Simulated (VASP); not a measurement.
Here is a VASP 6.6.1 calculation.

Contents of INCAR:

```
  PREC = Accurate
  ENCUT = 600
  EDIFF = 1E-7
  ISMEAR = 0
  SIGMA = 0.1
  LREAL = F
  LASPH = T
  NELM = 120
  ALGO = Normal
  ISIF = 3
  LWAVE = F
  LCHARG = F
  GGA = PE
  IVDW = 12
  IBRION = 2
  NSW = 100
  EDIFFG = -0.002
  GGA_COMPAT = F
  NELMIN = 4
```

File KPOINTS:

```
Automatic mesh
0
Gamma
  14 14 14
```

POSCAR

```
AlCo
1.0
    2.8200000000      0.0000000000      0.0000000000
    0.0000000000      2.8200000000      0.0000000000
    0.0000000000      0.0000000000      2.8200000000
Co Al
1 1
Direct
    0.0000000000      0.0000000000      0.0000000000
    0.5000000000      0.5000000000      0.5000000000
```

Potentials or basis: VASP PAW PBE potentials, release 64 (Co, Al).

Command:

```sh
$ cat potpaw_PBE.64/Co/POTCAR potpaw_PBE.64/Al/POTCAR > POTCAR
$ mpirun -np 1 vasp_std > vasp.out
```

Q: Estimate the relaxed cell.

A: a = 2.818 Å, b = 2.818 Å, c = 2.818 Å, α = 90.00°, β = 90.00°, γ = 90.00°.

Q: Predict the space group after relaxing (to 0.1 Å).

A: Pm-3m (No. 221).

Q: Estimate the dispersion energy per atom.

A: -0.450 eV.

Q: Predict the relaxed volume.

A: 11.19 Å³/atom.

Final structure:
```yaml
crystal:
  lattice:
    - [2.81847, 0.00000, 0.00000]
    - [0.00000, 2.81847, 0.00000]
    - [0.00000, 0.00000, 2.81847]
  atoms:
    - { symbol: Co, position: [0.00000, 0.00000, 0.00000] }
    - { symbol: Al, position: [0.50000, 0.50000, 0.50000] }
```

Caveat: the run has no spin polarisation. Spin polarisation is off, so any magnetic state and its effect on volume and gap are missing.

The PBE+D3(BJ) cell relaxation behind this (2 atoms in its input) took 64 s on one MPI rank of Intel Xeon 8481C. The host was shared, so the time is rough.
